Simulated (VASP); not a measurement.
# Ge2Sb2Te5 (C2/m) in VASP: single point with PBEsol

Aim: the single point of Ge2Sb2Te5 with PBEsol.

Everything below comes from runs of VASP 6.6.1. Logs are shortened: lines on timing, memory, paths and dates and some standing lists are left out, and cuts for length are marked.

## 1. The cell of the first run

Symmetry: C2/m, No. 12, monoclinic system. Conventional cell: a = 7.205 Å, b = 4.202 Å, c = 17.106 Å, α = 90.00°, β = 90.00°, γ = 90.00°. Ge (site symmetry m) has 6 Te at 2.79 to 3.16 Å within 3.7 Å. Sb (site symmetry m) has 6 Te at 2.97 to 3.14 Å within 3.9 Å. Te (site symmetry 2/m) has 6 Sb at 3.12 to 3.14 Å and 12 Te at 4.17 to 4.46 Å within 4.5 Å. Within 3.9 Å of Te (site symmetry m) lie 3 Sb at 2.97 to 2.99 Å and 3 Ge at 3.15 to 3.16 Å. Within 3.7 Å of Te (site symmetry m) lie 3 Ge at 2.79 to 2.80 Å and 3 Te at 3.62 to 3.64 Å.

## 2. Single point, PBEsol (strain -0.0100 x Voigt [0, 1, 0, 0, 0, 0])

Contents of INCAR:

```
SYSTEM = Ge2Sb2Te5
  ALGO = Fast
  EDIFF = 1E-6
  ENCUT = 520
  GGA = PS
  ISIF = 2
  ISMEAR = 0
  KPAR = 4
  LASPH = .TRUE.
  LCHARG = .FALSE.
  LREAL = .FALSE.
  LWAVE = .FALSE.
  NBANDS = 44
  NELM = 100
  PREC = Accurate
  SIGMA = 0.15
```

Contents of KPOINTS:

```
k-points
0
G
  12 12 4
  0 0 0
```

Contents of POSCAR:

```
Ge2Sb2Te5
1.0
    4.2017340711      0.0000000000      0.0000000000
   -2.1008670355      3.6024203611      0.0000000000
    0.0000000000      0.0000000000     17.1060849616
Ge Sb Te
2 2 5
Direct
    0.0000000000      0.0000000000      0.3381076066
    0.0000000000      0.0000000000      0.6618923934
    0.3333333333      0.6666666667      0.1166940745
    0.6666666667      0.3333333333      0.8833059255
    0.0000000000      0.0000000000      0.0000000000
    0.3333333333      0.6666666667      0.7810582628
    0.6666666667      0.3333333333      0.2189417372
    0.3333333333      0.6666666667      0.4206821731
    0.6666666667      0.3333333333      0.5793178269
```

Potentials or basis: VASP PAW PBE potentials, release 64 (Ge_d, Sb, Te).

The run is started by

```sh
$ cat potpaw_PBE.64/Ge_d/POTCAR potpaw_PBE.64/Sb/POTCAR potpaw_PBE.64/Te/POTCAR > POTCAR
$ mpirun -np 4 vasp_std > vasp.out
```

OUTCAR:

```text
SYSTEM = Ge2Sb2Te5
   EDIFF = 1E-6
   ENCUT = 520
   GGA = PS
   ISIF = 2
   ISMEAR = 0
   LASPH = .TRUE.
   LREAL = .FALSE.
   NELM = 100
   PREC = Accurate

 ion  position               nearest neighbor table
   1  0.000  0.000  0.338-   8 2.79   8 2.80   8 2.80   7 3.15   7 3.16   7 3.16
   2  0.000  0.000  0.662-   9 2.79   9 2.80   9 2.80   6 3.15   6 3.16   6 3.16
   3  0.333  0.667  0.117-   7 2.97   7 2.99   7 2.99   5 3.12   5 3.14   5 3.14
   4  0.667  0.333  0.883-   6 2.97   6 2.99   6 2.99   5 3.12   5 3.14   5 3.14
   5  0.000  0.000  0.000-   3 3.12   4 3.12   4 3.14   3 3.14   4 3.14   3 3.14
   6  0.333  0.667  0.781-   4 2.97   4 2.99   4 2.99   2 3.15   2 3.16   2 3.16
   7  0.667  0.333  0.219-   3 2.97   3 2.99   3 2.99   1 3.15   1 3.16   1 3.16
   8  0.333  0.667  0.421-   1 2.79   1 2.80   1 2.80   9 3.62   9 3.64   9 3.64
   9  0.667  0.333  0.579-   2 2.79   2 2.80   2 2.80   8 3.62   8 3.64   8 3.64

  Warning from LATTYP: Monoclinic adjustment (A1->A3, A2->A1, A3->A2)!
  LATTYP: Found a base centered orthorhombic cell.
 ALAT       =     4.2017340711
 B/A-ratio  =     1.7147302995
 C/A-ratio  =     4.0711964803

  Lattice vectors:

 A1 = (   2.1008670355,  -3.6024203611,   0.0000000000)
 A2 = (   2.1008670356,   3.6024203611,   0.0000000000)
 A3 = (   0.0000000000,   0.0000000000,  17.1060849616)

Analysis of symmetry for initial positions (statically):
=====================================================================
 Subroutine PRICEL returns:
 Original cell was already a primitive cell.

 Routine SETGRP: Setting up the symmetry group for a
 base centered orthorhombic supercell.

 Subroutine GETGRP returns: Found  4 space group operations
 (whereof  4 operations were pure point group operations)
 out of a pool of  8 trial point group operations.

The static configuration has the point symmetry C_2h.

Analysis of symmetry for dynamics (positions and initial velocities):
=====================================================================
 Subroutine PRICEL returns:
 Original cell was already a primitive cell.

 Routine SETGRP: Setting up the symmetry group for a
 base centered orthorhombic supercell.

 Subroutine GETGRP returns: Found  4 space group operations
 (whereof  4 operations were pure point group operations)
 out of a pool of  8 trial point group operations.

The dynamic configuration has the point symmetry C_2h.

 Subroutine INISYM returns: Found  4 space group operations
 (whereof  4 operations are pure point group operations),
 and found     1 'primitive' translations

----------------------------------------------------------------------------------------

                                     Primitive cell

  volume of cell :     258.9248

  direct lattice vectors                    reciprocal lattice vectors
     4.201734071  0.000000000  0.000000000     0.237996975  0.138795573  0.000000000
    -2.100867035  3.602420361  0.000000000     0.000000000  0.277591147  0.000000000
     0.000000000  0.000000000 17.106084962     0.000000000  0.000000000  0.058458730

  length of vectors
     4.201734071  4.170260754 17.106084962     0.275511835  0.277591147  0.058458730

  position of ions in fractional coordinates (direct lattice)
     0.000000000  0.000000000  0.338107607
     0.000000000  0.000000000  0.661892393
     0.333333333  0.666666667  0.116694075
     0.666666667  0.333333333  0.883305925
     0.000000000  0.000000000  0.000000000
     0.333333333  0.666666667  0.781058263
     0.666666667  0.333333333  0.218941737
     0.333333333  0.666666667  0.420682173
     0.666666667  0.333333333  0.579317827

  ion indices of the primitive-cell ions
   primitive index   ion index
                 1           1
                 2           2
                 3           3
                 4           4
                 5           5
                 6           6
                 7           7
                 8           8
                 9           9

----------------------------------------------------------------------------------------

 KPOINTS: k-points

Automatic generation of k-mesh.
 Grid dimensions read from file:
 generate k-points for:   12   12    4

 Generating k-lattice:

  Cartesian coordinates                     Fractional coordinates (reciprocal lattice)
     0.019833081  0.011566298  0.000000000     0.083333333 -0.000000000  0.000000000
     0.000000000  0.023132596  0.000000000     0.000000000  0.083333333  0.000000000
     0.000000000  0.000000000  0.014614682     0.000000000  0.000000000  0.250000000

  Length of vectors
     0.022959320  0.023132596  0.014614682

  Shift w.r.t. Gamma in fractional coordinates (k-lattice)
     0.000000000  0.000000000  0.000000000

 Subroutine IBZKPT returns following result:
 ===========================================

 Found    164 irreducible k-points:

 Following reciprocal coordinates:
            Coordinates               Weight
  0.000000  0.000000  0.000000      1.000000
  0.083333 -0.000000  0.000000      4.000000
  0.166667 -0.000000  0.000000      4.000000
  0.250000 -0.000000  0.000000      4.000000
  0.333333 -0.000000  0.000000      4.000000
  0.416667 -0.000000  0.000000      4.000000
[... 16 lines left out ...]
  0.333333  0.166667  0.000000      4.000000
  0.416667  0.166667  0.000000      4.000000
 [... further k-points ...]
   k-points           NKPTS =    164   k-points in BZ     NKDIM =    164   number of bands    NBANDS=     44
   number of dos      NEDOS =    301   number of ions     NIONS =      9
   total plane-waves  NPLWV = 131072
   dimension x,y,z NGX =    32 NGY =   32 NGZ =  128
   dimension x,y,z NGXF=    64 NGYF=   64 NGZF=  256
   ions per type =               2   2   5
   NGX,Y,Z   is equivalent  to a cutoff of  12.66, 12.76, 12.44 a.u.
   NGXF,Y,Z  is equivalent  to a cutoff of  25.32, 25.51, 24.88 a.u.
 SYSTEM =  Ge2Sb2Te5
   PREC   = accura    normal or accurate (medium, high low for compatibility)
   ISTART =      0    job   : 0-new  1-cont  2-samecut
   ICHARG =      2    charge: 1-file 2-atom 10-const
   ISPIN  =      1    spin polarized calculation?
   LNONCOLLINEAR =      F non collinear calculations
   LSORBIT =      F    spin-orbit coupling
   LASPH  =      T    aspherical Exc in radial PAW
   ENCUT  =  520.0 eV  38.22 Ry    6.18 a.u.   7.81  7.75 31.81*2*pi/ulx,y,z
   NELM   =    100;   NELMIN=  2; NELMDL= -5     # of ELM steps
   EDIFF  = 0.1E-05   stopping-criterion for ELM
   LREAL  =      F    real-space projection
   EDIFFG = 0.1E-04   stopping-criterion for IOM
   NSW    =      0    number of steps for IOM
   IBRION =     -1    ionic relax: 0-MD 1-quasi-New 2-CG
   NFREE  =      0    steps in history (QN), initial steepest desc. (CG)
   ISIF   =      2    stress and relaxation
   ISYM   =      2    0-nonsym 1-usesym 2-fastsym
   POTIM  = 0.5000    time-step for ionic-motion
   TEBEG  =    0.0;   TEEND  =   0.0 temperature during run
   PSTRESS=    0.0 pullay stress
   NELECT =      68.0000    total number of electrons
   NUPDOWN=      -1.0000    fix difference up-down
   EMIN   =  10.00;   EMAX   =-10.00  energy-range for DOS
   EFERMI =   0.00;   METHOD = LEGACY
   ISMEAR =     0;   SIGMA  =   0.15  broadening in eV -4-tet -1-fermi 0-gaus
   EFERMI_NEDOS =   21; number of points for ismear=-14 and -15
   IALGO  =     68    algorithm
   IMIX   =      4    mixing-type and parameters
     AMIX     =   0.40;   BMIX     =  1.00
     AMIX_MAG =   1.60;   BMIX_MAG =  1.00
  volume/ion in A,a.u.               =      28.77       194.15
  Fermi-wavevector in a.u.,A,eV,Ry     =   1.048383  1.981156 14.954256  1.099107
  Thomas-Fermi vector in A             =   2.183302
   LORBIT       =      0    0 simple, 1 ext, 2 COOP (PROOUT), +10 PAW based schemes
   GGA     = PS    functional components
   LHFCALC =     F    Hartree Fock is set to
   AEXX    =    0.0000 exact exchange contribution
   IVDW    =     0    specifies the selected vdW correction
   LEPSILON=     F    determine dielectric tensor
   LRPA    =     F    only Hartree local field effects (RPA)
 non-spin polarized calculation
 RMM-DIIS sequential band-by-band and
 Gauss-broadening in eV      SIGMA  =   0.15
  energy-cutoff  :      520.00
  volume of cell :      258.92
 maximum number of plane-waves:      7001
   NGX = 15   NGY = 15   NGZ = 63

 number of electron      68.0000020 magnetization

 Free energy of the ion-electron system (eV)
  ---------------------------------------------------
  ext. energy  EPLUGINS =         0.00000000
  ---------------------------------------------------
  free energy    TOTEN  =       -37.42514078 eV

  energy without entropy =      -37.41324894  energy(sigma->0) =      -37.41919486

 E-fermi :   6.8828     XC(G=0):  -9.8042

 val. band max:        6.8815831336   @ k =   0.0833  -0.0000   0.2500
 cond. band min:       6.8916725484   @ k =   0.5000  -0.0000   0.5000
 fundamental gap:      0.0100894148
 Fermi energy:         6.8827811501

 k-point     1 :       0.0000    0.0000    0.0000
  band No.  band energies     occupation
      1     -17.9524      2.00000
      2     -17.9524      2.00000
      3     -17.9515      2.00000
      4     -17.9515      2.00000
      5     -17.9392      2.00000
      6     -17.9392      2.00000
[... 36 lines left out ...]
     43       8.8085      0.00000
     44       9.1727      0.00000

 k-point     2 :       0.0833   -0.0000    0.0000
  band No.  band energies     occupation
      1     -17.9525      2.00000
      2     -17.9525      2.00000
      3     -17.9513      2.00000
      4     -17.9513      2.00000
      5     -17.9393      2.00000
      6     -17.9393      2.00000
[... 36 lines left out ...]
     43       9.1001      0.00000
     44       9.3591      0.00000

 k-point     3 :       0.1667   -0.0000    0.0000
  band No.  band energies     occupation
      1     -17.9530      2.00000
      2     -17.9530      2.00000
      3     -17.9509      2.00000
      4     -17.9509      2.00000
      5     -17.9394      2.00000
      6     -17.9394      2.00000
[... 36 lines left out ...]
     43       9.4802      0.00000
     44       9.7148      0.00000

 k-point     4 :       0.2500   -0.0000    0.0000
  band No.  band energies     occupation
      1     -17.9537      2.00000
      2     -17.9537      2.00000
      3     -17.9503      2.00000
      4     -17.9503      2.00000
      5     -17.9397      2.00000
      6     -17.9397      2.00000
[... 882 lines left out ...]
     43      10.1696      0.00000
     44      10.3842      0.00000

 k-point    23 :       0.3333    0.1667    0.0000
  band No.  band energies     occupation
      1     -17.9543      2.00000
      2     -17.9543      2.00000
      3     -17.9499      2.00000
      4     -17.9499      2.00000
      5     -17.9401      2.00000
      6     -17.9401      2.00000
[... 36 lines left out ...]
     43      10.2574      0.00000
     44      10.5132      0.00000

 k-point    24 :       0.4167    0.1667    0.0000
  band No.  band energies     occupation
      1     -17.9545      2.00000
      2     -17.9545      2.00000
      3     -17.9497      2.00000
      4     -17.9497      2.00000
      5     -17.9400      2.00000
      6     -17.9400      2.00000
[... 36 lines left out ...]
     43      10.2832      0.00000
     44      10.5106      0.00000

 [... further k-points ...]

------------------------ aborting loop because EDIFF is reached ----------------------------------------

  FORCE on cell =-STRESS in cart. coord.  units (eV):
  Direction    XX          YY          ZZ          XY          YZ          ZX
  --------------------------------------------------------------------------------------
  -------------------------------------------------------------------------------------
  Total        0.6719496      1.6800360      0.8262965      0.0000000      0.4376983      0.0000000
  in kB        4.1578967     10.3957445      5.1129660      0.0000000      2.7083943      0.0000000
  external PRESSURE =       6.5555357 kB  Pullay stress =       0.0000000 kB

 VOLUME and BASIS-vectors are now :
 -----------------------------------------------------------------------------
  energy-cutoff  :      520.00
  volume of cell :      258.92
      direct lattice vectors                 reciprocal lattice vectors
     4.201734071  0.000000000  0.000000000     0.237996975  0.138795573  0.000000000
    -2.100867035  3.602420361  0.000000000     0.000000000  0.277591147  0.000000000
     0.000000000  0.000000000 17.106084962     0.000000000  0.000000000  0.058458730

 POSITION                                       TOTAL-FORCE (eV/Angst)
 -----------------------------------------------------------------------------------
      0.00000      0.00000      5.78370        -0.000000     -0.009209     -0.055542
      0.00000      0.00000     11.32239         0.000000      0.009209      0.055542
     -0.00000      2.40161      1.99618         0.000000      0.002892     -0.056174
      2.10087      1.20081     15.10991        -0.000000     -0.002892      0.056174
      0.00000      0.00000      0.00000        -0.000000      0.000000     -0.000000
     -0.00000      2.40161     13.36085        -0.000000     -0.009096     -0.085369
      2.10087      1.20081      3.74524         0.000000      0.009096      0.085369
     -0.00000      2.40161      7.19622         0.000000      0.022917      0.058987
      2.10087      1.20081      9.90986        -0.000000     -0.022917     -0.058987
 -----------------------------------------------------------------------------------
    total drift:                               -0.000000     -0.000000      0.000000

  FREE ENERGIE OF THE ION-ELECTRON SYSTEM (eV)
  ---------------------------------------------------
  free  energy   TOTEN  =       -37.4251407753 eV

  energy  without entropy=      -37.4132489356  energy(sigma->0) =      -37.41919486
```

Run time: 13 min. Hardware: 4 MPI ranks of Oxide Virtual Turin-like, shared host; peak memory 1.5 GiB.

What came out:

```
Free energy            : -37.4251 eV
Pressure               : 0.7 GPa
Largest force          : 0.086 eV/Å
Band gap on the k mesh : zero (bands 34 and 35 overlap by 0.14 eV)
```

Forces on the atoms (eV/Å):
```
Ge   0.000 -0.009 -0.056
Ge   0.000  0.009  0.056
Sb   0.000  0.003 -0.056
Sb   0.000 -0.003  0.056
Te   0.000  0.000  0.000
Te   0.000 -0.009 -0.085
Te   0.000  0.009  0.085
Te   0.000  0.023  0.059
Te   0.000 -0.023 -0.059
```

Stress tensor (GPa, compression positive):
```
0.42 0.00 0.00
0.00 1.04 0.27
0.00 0.27 0.51
```

Levels at points of the mesh, in eV from the Fermi level:
```tsv
k point	band 32	band 33	band 34	band 35	band 36	band 37
(0.00, 0.00, 0.00)	-1.29	-0.99	-0.10	-0.01	0.07	0.55
(0.50, 0.00, 0.00)	-1.91	-1.22	-1.14	0.16	0.60	0.62
(0.00, 0.50, 0.00)	-1.98	-1.28	-1.18	0.18	0.52	0.55
(0.00, 0.00, 0.50)	-1.53	-0.90	-0.10	0.04	0.12	0.57
(0.50, 0.00, 0.50)	-2.10	-1.71	-0.47	0.01	0.41	0.96
(0.00, 0.50, 0.50)	-2.12	-1.78	-0.55	-0.08	0.34	0.97
```

Caveat: the cell differs from its parent crystal (strain -0.0100 x Voigt [0, 1, 0, 0, 0, 0]); the PAW data sets were made with another functional, which shifts forces and pressure a little; spin-orbit coupling is left out, which moves the levels of the heavy elements.
